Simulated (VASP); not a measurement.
Set up this calculation in VASP 6.6.1, as the native input.

| Property | Result |
| --- | --- |
| Task | single point |
| Functional | r2SCAN |
| Potentials or basis | VASP PAW PBE potentials, release 64 (Ga_d, N) |
| Cutoff | 520 eV |
| k mesh | 10 × 10 × 3 |
| Occupations | gaussian, width 0.05 eV |
| Spin | no spin polarisation |
| Dipole correction | no |
| Further INCAR settings | ALGO = Normal; EDIFF = 1e-06; NBANDS = 46 |

GaN:

```
Ga N
1.0
    -3.18000    0.00000    0.00000
    -1.59000   -2.75396    0.00000
     0.00000    0.00000   11.83200
Ga N
4 4
Cartesian
  -1.5900 -0.9180 6.7804
  -1.5900 -0.9180 1.6144
  -3.1800 -1.8360 9.3634
  -3.1800 -1.8360 4.1974
  -1.5900 -0.9180 8.7176
  -1.5900 -0.9180 3.5516
  -3.1800 -1.8360 0.9686
  -3.1800 -1.8360 6.1346
```

The input as run:

POSCAR

```
GaN
1.0
   -3.1799996605      0.0000000000      0.0000000000
   -1.5899998302     -2.7539604900      0.0000000000
    0.0000000000      0.0000000000     11.8320000000
Ga N
4 4
Direct
    0.3333333333      0.3333333333      0.5730540061
    0.3333333333      0.3333333333      0.1364414300
    0.6666666667      0.6666666667      0.7913602941
    0.6666666667      0.6666666667      0.3547477181
    0.3333333333      0.3333333333      0.7367837221
    0.3333333333      0.3333333333      0.3001711460
    0.6666666667      0.6666666667      0.0818648580
    0.6666666667      0.6666666667      0.5184774341
```

INCAR.step1

```
SYSTEM = GaN
ALGO = Normal ; EDIFF = 1E-4
ENCUT = 520 ; GGA = PE
ISMEAR = 0 ; LASPH = .True.
LCHARG = .False. ; LREAL = .False.
LWAVE = .True. ; NBANDS = 46
NELM = 60 ; PREC = Accurate
SIGMA = 0.05
```

INCAR.step2

```
SYSTEM = GaN
ALGO = Normal ; EDIFF = 1E-6
ENCUT = 520 ; ISIF = 2
ISMEAR = 0 ; ISTART = 1
LASPH = .True. ; LCHARG = .True.
LELF = .True. ; LMIXTAU = .True.
LREAL = .False. ; LVHAR = .True.
LWAVE = .False. ; METAGGA = R2SCAN
NBANDS = 46 ; NELM = 60
PREC = Accurate ; SIGMA = 0.05
```

KPOINTS

```
k-points
0
Gamma
  10 10 3
  0 0 0
```

Potentials or basis: VASP PAW PBE potentials, release 64 (Ga_d, N).

Run with:

```console
$ cat potpaw_PBE.64/Ga_d/POTCAR potpaw_PBE.64/N/POTCAR > POTCAR
$ cp INCAR.step1 INCAR
$ mpirun -np 1 vasp_std > vasp.out
$ cp INCAR.step2 INCAR
$ mpirun -np 1 vasp_std > vasp.out
```

It gave:

The pressure is -0.9 GPa, the largest force is 2.477 eV/Å and the band gap on the k mesh is zero (band 36 reaches 5.25 eV, above the bottom of band 37 at 5.11 eV).

Caveat: the PAW data sets were made with another functional, which shifts forces and pressure a little.

Run time: 4.6 min on 1 thread of Intel(R) Xeon(R) 6975P-C (Granite Rapids), with other jobs on the host, peak memory 0.3 GiB.
